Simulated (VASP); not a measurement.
# Si16H4F in VASP: single point with PBE

Aim: the single point of Si16H4F with PBE.

Program: VASP 6.6.1. These are calculated values, not measurements. Logs are shortened: lines on timing, memory, paths and dates and some standing lists are left out, and cuts for length are marked.

## Step 1: The cell of the first run

The cell holds a slab with vacuum, 21 atoms: a = 7.679 Å, b = 7.679 Å, c = 17.419 Å, α = 90.00°, β = 90.00°, γ = 60.00°.

## Step 2: Single point, PBE, collinear spin

Input file INCAR:

```
SYSTEM = Si16H4F
PREC = Accurate
ENCUT = 520
EDIFF = 1E-6
ISMEAR = -1
SIGMA = 0.02
LREAL = Auto
LASPH = .True.
NELM = 150
ALGO = Normal
ISIF = 2
LWAVE = .False.
LCHARG = .False.
ISPIN = 2
MAGMOM = 0 0 0 0 0 0 0 0 0 0 0 0 0 0 0 0 0 -0.23 0.23 0.23 0
LORBIT = 11
GGA = PE
NBANDS = 58
```

Input file KPOINTS:

```
regular mesh
0
Gamma
  2 2 1
  0 0 0
```

Input file POSCAR:

```
Si16H4F
1.0
    7.6791800000      0.0000000000      0.0000000000
    3.8395900000      6.6503650000      0.0000000000
    0.0000000000      0.0000000000     17.4187650000
H Si F
4 16 1
Direct
    0.1666666792      0.1666666416      0.0574093514
    0.6666666792      0.1666666416      0.0574093514
    0.1666666416      0.6666667168      0.0574093514
    0.6666666416      0.6666667168      0.0574093514
    0.1666666792      0.1666666416      0.1435233784
    0.6666666792      0.1666666416      0.1435233784
    0.1666666416      0.6666667168      0.1435233784
    0.6666666416      0.6666667168      0.1435233784
   -0.1634474491      0.3254713087      0.1904980060
    0.3392245923      0.3270652062      0.1930210896
   -0.1640692232      0.8267046997      0.1907468756
    0.3322499882      0.8356721774      0.1853047561
   -0.2454022243      0.4813398964      0.3343189945
    0.2705604208      0.4717190711      0.3341717969
   -0.2287394184      0.9946028526      0.3643991408
    0.3008027235      0.9143475584      0.3146846519
   -0.0518470131      0.1428984725      0.3125529278
    0.4387359775      0.1288141328      0.3177867088
   -0.0792734706      0.6665605572      0.3155523368
    0.4387590403      0.6205262418      0.3956504379
    0.7929394306      1.0265886158      0.4561674723
```

Potentials or basis: VASP PAW PBE potentials, release 64 (H, Si, F).

Launch:

```console
cat potpaw_PBE.64/H/POTCAR potpaw_PBE.64/Si/POTCAR potpaw_PBE.64/F/POTCAR > POTCAR
mpirun -np 1 vasp_std > vasp.out
```

OUTCAR:

```text
SYSTEM = Si16H4F
   PREC = Accurate
   ENCUT = 520
   EDIFF = 1E-6
   ISMEAR = -1
   LREAL = Auto
   LASPH = .True.
   NELM = 150
   ISIF = 2
   ISPIN = 2
   LORBIT = 11
   GGA = PE

 ion  position               nearest neighbor table
   1  0.167  0.167  0.057-   5 1.50
   2  0.667  0.167  0.057-   6 1.50
   3  0.167  0.667  0.057-   7 1.50
   4  0.667  0.667  0.057-   8 1.50
   5  0.167  0.167  0.144-   1 1.50  12 2.32   9 2.34  10 2.38
   6  0.667  0.167  0.144-   2 1.50   9 2.33  10 2.34  11 2.41
   7  0.167  0.667  0.144-   3 1.50  12 2.34  11 2.35  10 2.42
   8  0.667  0.667  0.144-   4 1.50  11 2.34  12 2.34   9 2.41
   9  0.837  0.325  0.190-   6 2.33   5 2.34   8 2.41  17 2.45  13 2.71
  10  0.339  0.327  0.193-   6 2.34   5 2.38   7 2.42  18 2.54  14 2.64
  11  0.836  0.827  0.191-   8 2.34   7 2.35   6 2.41  19 2.42
  12  0.332  0.836  0.185-  16 2.31   5 2.32   8 2.34   7 2.34
  13  0.755  0.481  0.334-  17 2.29  19 2.36  20 2.36   9 2.71
  14  0.271  0.472  0.334-  18 2.30  19 2.35  20 2.37  10 2.64
  15  0.771  0.995  0.364-  21 1.64  19 2.34  17 2.35  18 2.37
  16  0.301  0.914  0.315-  12 2.31  18 2.36  17 2.38  20 2.41
  17  0.948  0.143  0.313-  13 2.29  15 2.35  16 2.38   9 2.45
  18  0.439  0.129  0.318-  14 2.30  16 2.36  15 2.37  10 2.54
  19  0.921  0.667  0.316-  15 2.34  14 2.35  13 2.36  11 2.42
  20  0.439  0.621  0.396-  13 2.36  14 2.37  16 2.41
  21  0.793  0.027  0.456-  15 1.64

  LATTYP: Found a hexagonal cell.
 ALAT       =     7.6791800344
 C/A-ratio  =     2.2683105386

  Lattice vectors:

 A1 = (  -3.8395900000,  -6.6503650000,   0.0000000000)
 A2 = (   7.6791800000,   0.0000000000,   0.0000000000)
 A3 = (   0.0000000000,   0.0000000000,  17.4187650000)

Analysis of symmetry for initial positions (statically):
=====================================================================
 Subroutine PRICEL returns:
 Original cell was already a primitive cell.

 Routine SETGRP: Setting up the symmetry group for a
 hexagonal supercell.

 Subroutine GETGRP returns: Found  1 space group operations
 (whereof  1 operations were pure point group operations)
 out of a pool of 24 trial point group operations.

The static configuration has the point symmetry C_1 .

Analysis of symmetry for dynamics (positions and initial velocities):
=====================================================================
 Subroutine PRICEL returns:
 Original cell was already a primitive cell.

 Routine SETGRP: Setting up the symmetry group for a
 hexagonal supercell.

 Subroutine GETGRP returns: Found  1 space group operations
 (whereof  1 operations were pure point group operations)
 out of a pool of 24 trial point group operations.

The dynamic configuration has the point symmetry C_1 .

Analysis of structural, dynamic, and magnetic symmetry:
=====================================================================
 Subroutine PRICEL returns:
 Original cell was already a primitive cell.

 Routine SETGRP: Setting up the symmetry group for a
 hexagonal supercell.

 Subroutine GETGRP returns: Found  1 space group operations
 (whereof  1 operations were pure point group operations)
 out of a pool of 24 trial point group operations.

The overall configuration has the point symmetry C_1 .

 Subroutine INISYM returns: Found  1 space group operations
 (whereof  1 operations are pure point group operations),
 and found     1 'primitive' translations

----------------------------------------------------------------------------------------

                                     Primitive cell

  volume of cell :     889.5650

  direct lattice vectors                    reciprocal lattice vectors
     7.679180000  0.000000000  0.000000000     0.130222237 -0.075183843  0.000000000
     3.839590000  6.650365000  0.000000000     0.000000000  0.150367687  0.000000000
     0.000000000  0.000000000 17.418765000     0.000000000  0.000000000  0.057409351

  length of vectors
     7.679180000  7.679180034 17.418765000     0.150367687  0.150367687  0.057409351

  position of ions in fractional coordinates (direct lattice)
     0.166666679  0.166666642  0.057409351
     0.666666679  0.166666642  0.057409351
     0.166666642  0.666666717  0.057409351
     0.666666642  0.666666717  0.057409351
     0.166666679  0.166666642  0.143523378
     0.666666679  0.166666642  0.143523378
[... 13 lines left out ...]
     0.438759040  0.620526242  0.395650438
     0.792939431  0.026588616  0.456167472

  ion indices of the primitive-cell ions
   primitive index   ion index
                 1           1
                 2           2
                 3           3
                 4           4
                 5           5
                 6           6
[... 13 lines left out ...]
                20          20
                21          21

----------------------------------------------------------------------------------------

 KPOINTS: regular mesh

Automatic generation of k-mesh.
 Grid dimensions read from file:
 generate k-points for:    2    2    1

 Generating k-lattice:

  Cartesian coordinates                     Fractional coordinates (reciprocal lattice)
     0.065111119 -0.037591922  0.000000000     0.500000000 -0.000000000  0.000000000
     0.000000000  0.075183843  0.000000000     0.000000000  0.500000000  0.000000000
     0.000000000  0.000000000  0.057409351     0.000000000  0.000000000  1.000000000

  Length of vectors
     0.075183844  0.075183843  0.057409351

  Shift w.r.t. Gamma in fractional coordinates (k-lattice)
     0.000000000  0.000000000  0.000000000

 Subroutine IBZKPT returns following result:
 ===========================================

 Found      4 irreducible k-points:

 Following reciprocal coordinates:
            Coordinates               Weight
  0.000000  0.000000  0.000000      1.000000
  0.500000 -0.000000  0.000000      1.000000
  0.500000  0.500000  0.000000      1.000000
  0.000000  0.500000  0.000000      1.000000
   k-points           NKPTS =      4   k-points in BZ     NKDIM =      4   number of bands    NBANDS=     58
   number of dos      NEDOS =    301   number of ions     NIONS =     21
   total plane-waves  NPLWV = 504000
   dimension x,y,z NGX =    60 NGY =   60 NGZ =  140
   dimension x,y,z NGXF=   120 NGYF=  120 NGZF=  280
   ions per type =               4  16   1
   NGX,Y,Z   is equivalent  to a cutoff of  12.99, 12.99, 13.36 a.u.
   NGXF,Y,Z  is equivalent  to a cutoff of  25.98, 25.98, 26.72 a.u.
 SYSTEM =  Si16H4F
   PREC   = accura    normal or accurate (medium, high low for compatibility)
   ISTART =      0    job   : 0-new  1-cont  2-samecut
   ICHARG =      2    charge: 1-file 2-atom 10-const
   ISPIN  =      2    spin polarized calculation?
   LNONCOLLINEAR =      F non collinear calculations
   LSORBIT =      F    spin-orbit coupling
   LASPH  =      T    aspherical Exc in radial PAW
   ENCUT  =  520.0 eV  38.22 Ry    6.18 a.u.  14.28 14.28 32.39*2*pi/ulx,y,z
   NELM   =    150;   NELMIN=  2; NELMDL= -5     # of ELM steps
   EDIFF  = 0.1E-05   stopping-criterion for ELM
   LREAL  =      T    real-space projection
   EDIFFG = 0.1E-04   stopping-criterion for IOM
   NSW    =      0    number of steps for IOM
   IBRION =     -1    ionic relax: 0-MD 1-quasi-New 2-CG
   NFREE  =      0    steps in history (QN), initial steepest desc. (CG)
   ISIF   =      2    stress and relaxation
   ISYM   =      2    0-nonsym 1-usesym 2-fastsym
   POTIM  = 0.5000    time-step for ionic-motion
   TEBEG  =    0.0;   TEEND  =   0.0 temperature during run
   PSTRESS=    0.0 pullay stress
   NELECT =      75.0000    total number of electrons
   NUPDOWN=      -1.0000    fix difference up-down
   EMIN   =  10.00;   EMAX   =-10.00  energy-range for DOS
   EFERMI =   0.00;   METHOD = LEGACY
   ISMEAR =    -1;   SIGMA  =   0.02  broadening in eV -4-tet -1-fermi 0-gaus
   EFERMI_NEDOS =   21; number of points for ismear=-14 and -15
   IALGO  =     38    algorithm
   IMIX   =      4    mixing-type and parameters
     AMIX     =   0.40;   BMIX     =  1.00
     AMIX_MAG =   1.60;   BMIX_MAG =  1.00
  volume/ion in A,a.u.               =      42.36       285.86
  Fermi-wavevector in a.u.,A,eV,Ry     =   0.717854  1.356547  7.011274  0.515314
  Thomas-Fermi vector in A             =   1.806641
   LORBIT       =     11    0 simple, 1 ext, 2 COOP (PROOUT), +10 PAW based schemes
   GGA     = PE    functional components
   LHFCALC =     F    Hartree Fock is set to
   AEXX    =    0.0000 exact exchange contribution
   IVDW    =     0    specifies the selected vdW correction
   LEPSILON=     F    determine dielectric tensor
   LRPA    =     F    only Hartree local field effects (RPA)
 spin polarized calculation
  energy-cutoff  :      520.00
  volume of cell :      889.57
 maximum number of plane-waves:     23990
 NGX is ok and might be reduce to    60

 number of electron      75.0000003 magnetization       0.0471907

 Free energy of the ion-electron system (eV)
  ---------------------------------------------------
  ext. energy  EPLUGINS =         0.00000000
  ---------------------------------------------------
  free energy    TOTEN  =      -100.35318315 eV

  energy without entropy =     -100.34360532  energy(sigma->0) =     -100.34839424

 E-fermi :  -0.4277     XC(G=0):  -4.4078

 val. band max:       -0.4511638140   @ k =   0.5000   0.5000   0.0000
 cond. band min:      -0.4034730580   @ k =   0.5000  -0.0000   0.0000
 fundamental gap:      0.0476907560
 Fermi energy:        -0.4277059979

 spin component 1

 k-point     1 :       0.0000    0.0000    0.0000
  band No.  band energies     occupation
      1     -25.6186      1.00000
      2     -12.6718      1.00000
      3     -11.1269      1.00000
      4     -10.7001      1.00000
      5     -10.4424      1.00000
      6     -10.1445      1.00000
[... 41 lines left out ...]
     48       1.5190      0.00000
     49       1.8179      0.00000
[... 154 lines left out ...]
     48       2.4472      0.00000
     49       2.7472      0.00000
 Fermi energy:        -0.4277059979

 spin component 2

 k-point     1 :       0.0000    0.0000    0.0000
  band No.  band energies     occupation
      1     -25.6178      1.00000
      2     -12.6689      1.00000
      3     -11.1247      1.00000
      4     -10.6956      1.00000
      5     -10.4411      1.00000
      6     -10.1429      1.00000
[... 41 lines left out ...]
     48       1.5228      0.00000
     49       1.8202      0.00000
[... 154 lines left out ...]
     48       2.4491      0.00000
     49       2.7506      0.00000
 [bands above 49 left out]

------------------------ aborting loop because EDIFF is reached ----------------------------------------

  FORCE on cell =-STRESS in cart. coord.  units (eV):
  Direction    XX          YY          ZZ          XY          YZ          ZX
  --------------------------------------------------------------------------------------
  -------------------------------------------------------------------------------------
  Total        3.2779219     -2.1997649      1.1978948      0.3952746      1.6069126     -1.3136754
  in kB        5.9037980     -3.9619516      2.1575038      0.7119210      2.8941773     -2.3660339
  external PRESSURE =       1.3664501 kB  Pullay stress =       0.0000000 kB

 VOLUME and BASIS-vectors are now :
 -----------------------------------------------------------------------------
  energy-cutoff  :      520.00
  volume of cell :      889.57
      direct lattice vectors                 reciprocal lattice vectors
     7.679180000  0.000000000  0.000000000     0.130222237 -0.075183843  0.000000000
     3.839590000  6.650365000  0.000000000     0.000000000  0.150367687  0.000000000
     0.000000000  0.000000000 17.418765000     0.000000000  0.000000000  0.057409351

 POSITION                                       TOTAL-FORCE (eV/Angst)
 -----------------------------------------------------------------------------------
      1.91979      1.10839      1.00000         0.050511      0.263831     -0.124898
      5.75938      1.10839      1.00000         0.026844      0.012591     -0.128017
      3.83959      4.43358      1.00000         0.073163     -0.085551     -0.106772
      7.67918      4.43358      1.00000        -0.032537     -0.159230     -0.090119
      1.91979      1.10839      2.50000         0.222292      0.124158     -0.258145
      5.75938      1.10839      2.50000        -0.114915     -0.382385      0.323128
[... 13 lines left out ...]
      5.75188      4.12673      6.89174         0.009998      0.099412     -0.057095
      6.19121      0.17682      7.94587        -0.204728      0.001568      0.235797
 -----------------------------------------------------------------------------------
    total drift:                               -0.002296      0.007110     -0.003307

  FREE ENERGIE OF THE ION-ELECTRON SYSTEM (eV)
  ---------------------------------------------------
  free  energy   TOTEN  =      -100.3531831528 eV

  energy  without entropy=     -100.3436053235  energy(sigma->0) =     -100.34839424

 total charge

# of ion       s       p       d       tot
------------------------------------------
    1        0.559   0.014   0.000   0.573
    2        0.559   0.014   0.000   0.573
    3        0.558   0.014   0.000   0.572
    4        0.558   0.014   0.000   0.572
    5        0.743   0.960   0.000   1.703
    6        0.749   0.940   0.000   1.690
[... 13 lines left out ...]
   20        0.836   0.798   0.000   1.634
   21        1.747   4.368   0.000   6.115
--------------------------------------------------
tot         16.117  18.988   0.000  35.105

 magnetization (x)

# of ion       s       p       d       tot
------------------------------------------
    1        0.000  -0.000   0.000   0.000
    2        0.000   0.000   0.000   0.000
    3        0.000   0.000   0.000   0.000
    4        0.000   0.000   0.000   0.000
    5        0.000   0.000   0.000   0.000
    6        0.000   0.001   0.000   0.001
[... 13 lines left out ...]
   20        0.000   0.001   0.000   0.001
   21        0.000   0.000   0.000   0.000
--------------------------------------------------
tot          0.003   0.012   0.000   0.016
```

It took 29 min on 1 thread of AMD EPYC (Zen 4), shared host; peak memory 1.4 GiB.

Results:

```
Free energy                                           : -100.3532 eV
Largest force                                         : 0.514 eV/Å
Net moment                                            : 0.05 μB per cell
Valence electrons inside the program's atomic spheres : H 0.57; Si 1.70, 1.69, 1.68, 1.65, 1.73, 1.64, 1.62, 1.67, 1.66, 1.63 (each value once); F 6.12
```

Forces on the atoms (eV/Å):
```
H    0.051  0.264 -0.125
H    0.027  0.013 -0.128
H    0.073 -0.086 -0.107
H   -0.033 -0.159 -0.090
Si   0.222  0.124 -0.258
Si  -0.115 -0.382  0.323
Si  -0.113 -0.215  0.179
Si   0.072 -0.131  0.185
Si  -0.002  0.060 -0.056
Si  -0.014 -0.004 -0.010
Si   0.012  0.021 -0.031
Si   0.001  0.003 -0.027
Si   0.070  0.004  0.085
Si  -0.048  0.033 -0.017
Si  -0.130 -0.033 -0.192
Si  -0.020  0.098 -0.035
Si   0.023  0.068  0.125
Si   0.091  0.079 -0.014
Si   0.027  0.142  0.012
Si   0.010  0.099 -0.057
F   -0.205  0.002  0.236
```

Caveat: the k points lie up to 0.47 Å⁻¹ apart; there is no dipole correction, which matters where the two faces differ.
